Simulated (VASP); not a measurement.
Runs of VASP 6.6.1 on Fe. The structure is that of space group P6/mmm (No. 191), or close to it. The cells are those of the table. This isn't the form of Fe at room conditions, which is bcc.

| cell | k mesh | gap on the mesh (eV) | pressure (GPa) |
| --- | --- | --- | --- |
| a = 3.809, b = 3.809, c = 2.393 Å, angles 90.0, 90.0, 120.0°, 3 atoms | 13 × 13 × 17 | none | -0.5 |
| a = 3.758, b = 3.758, c = 2.361 Å, angles 90.0, 90.0, 120.0°, 3 atoms | 11 × 11 × 15 | none | (a) |
| a = 3.809, b = 3.809, c = 2.393 Å, angles 90.0, 90.0, 120.0°, 3 atoms | 11 × 11 × 15 | none | -0.4 |
| a = 3.809, b = 3.809, c = 2.393 Å, angles 90.0, 90.0, 120.0°, 3 atoms | 9 × 9 × 13 | none | (c) |
| a = 3.908, b = 3.908, c = 2.455 Å, angles 90.0, 90.0, 120.0°, 3 atoms | 11 × 11 × 15 | none | -20.1 |
| a = 3.651, b = 3.651, c = 2.293 Å, angles 90.0, 90.0, 120.0°, 3 atoms | 11 × 11 × 15 | none | (b) |
| a = 3.956, b = 3.956, c = 2.485 Å, angles 90.0, 90.0, 120.0°, 3 atoms | 11 × 11 × 15 | none | -26.7 |
| a = 3.705, b = 3.705, c = 2.327 Å, angles 90.0, 90.0, 120.0°, 3 atoms | 11 × 11 × 15 | none | 30.1 |

Alike in all rows: task single point; level PBEsol; potentials or basis VASP PAW PBE potentials, release 64 (Fe); no spin polarisation; cutoff (eV) 520; smearing fermi-dirac 0.1 eV.

Problem. Fill in the values left out.

Solution. (a) 13.2; (b) 51.5; (c) -0.3.

Caveats: the PAW data sets were made with another functional, which shifts forces and pressure a little; the run has no spin polarisation; the cell stands under pressure (at least some runs); the cell stands under tension (at least some runs).

A gap of «none» marks levels without a gap at the run's occupations.

Timing: 8 timed runs behind this (PBEsol single point; inputs of 3 atoms) needed 36 s to 2.4 min of wall time each (median 1.9 min), on one MPI rank of Intel Xeon 8259CL. Launch command: `mpirun -np 1 vasp_std > vasp.out`. The hosts were shared, so the times are rough.
